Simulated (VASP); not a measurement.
The system is LaN.

```xyz
2
Lattice="0.0000 2.8024 2.8024 2.8963 0.0000 2.8024 2.8963 2.8024 0.0000" Properties=species:S:1:pos:R:3 pbc="T T T"
La    0.0000    0.0000    0.0000
N     1.4481    1.4012    1.4012
```

This cell differs from its parent crystal: uniaxial x strain +3.4%.

Base run:

| Item | Value |
| --- | --- |
| Program | VASP 6.6.1 |
| Functional | PBE |
| Potentials or basis | VASP PAW PBE potentials, release 64 (La, N) |
| Cutoff | 600 eV |
| k mesh | 8 × 8 × 8 |
| Occupations | fermi-dirac, width 0.02 eV |
| Spin | no spin polarisation |

Its results: band gap on the k mesh 1.14 eV (least direct gap 2.13 eV); pressure -2.6 GPa.

**Question.** The run is repeated on the same cell with these changes: functional from PBE to r2SCAN; cutoff from 600 eV to 660 eV; occupations from fermi-dirac, width 0.02 eV to gaussian, width 0.01 eV. What comes out?

**Answer.** Band gap on the k mesh 1.48 eV (least direct gap 2.38 eV); pressure -3.0 GPa.

Caveats: the structure was generated, so it needn't be the stable form of LaN; spin-orbit coupling is left out, which moves the levels of the heavy elements; the cell stands under tension (at least some runs); the PAW data sets were made with another functional, which shifts forces and pressure a little (at least some runs).

A k mesh can miss the band edges.

Wall-clock times with 2 atoms in the input: PBE single point, 22 s; r2SCAN single point, 8.9 min. They ran on one MPI rank of Intel Xeon 8481C. Launch command: `mpirun -np 1 vasp_std > vasp.out`. Each time covers all that its run computed. The hosts were shared with other jobs, which can slow a run.
